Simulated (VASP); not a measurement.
A run of VASP 6.6.1 is set up as follows.

The input INCAR:

```
  ALGO = Normal
  EDIFF = 1E-7
  ENCUT = 520
  GGA = CA
  ISIF = 2
  ISMEAR = -1
  LASPH = T
  LCHARG = F
  LREAL = F
  LWAVE = F
  NBANDS = 12
  NELM = 60
  PREC = Accurate
  SIGMA = 0.08
```

Contents of KPOINTS:

```
k-points
0
Gamma
  12 12 12
```

Contents of POSCAR:

```
Li
1.0
    1.5556501629      0.8981550403      7.6135104842
   -1.5556501629      0.8981550403      7.6135104842
    0.0000000000     -1.7963100807      7.6135104842
Li
3
Direct
    0.0000000000      0.0000000000      0.0000000000
    0.2220000000      0.2220000000      0.2220000000
    0.7780000000      0.7780000000      0.7780000000
```

Potentials or basis: VASP PAW LDA potentials, release 64 (Li_sv).

Command:

```bash
$ cat potpaw_LDA.64/Li_sv/POTCAR > POTCAR
$ mpirun -np 1 vasp_std > vasp.out
```

Task: What does it give for the largest force?

Result: 0.008 eV/Å.

Task: What does it give for the band gap on the k mesh?

Result: Zero (an odd number of electrons rules out a gap without spin polarisation).

Forces on the atoms (eV/Å):
```
Li   0.000  0.000  0.000
Li   0.000  0.000  0.008
Li   0.000  0.000 -0.008
```

Time and hardware: the LDA single point behind this (3 atoms in its input) took 14 min on one MPI rank of Intel Xeon 8259CL. The host was shared with other jobs, which can slow a run.
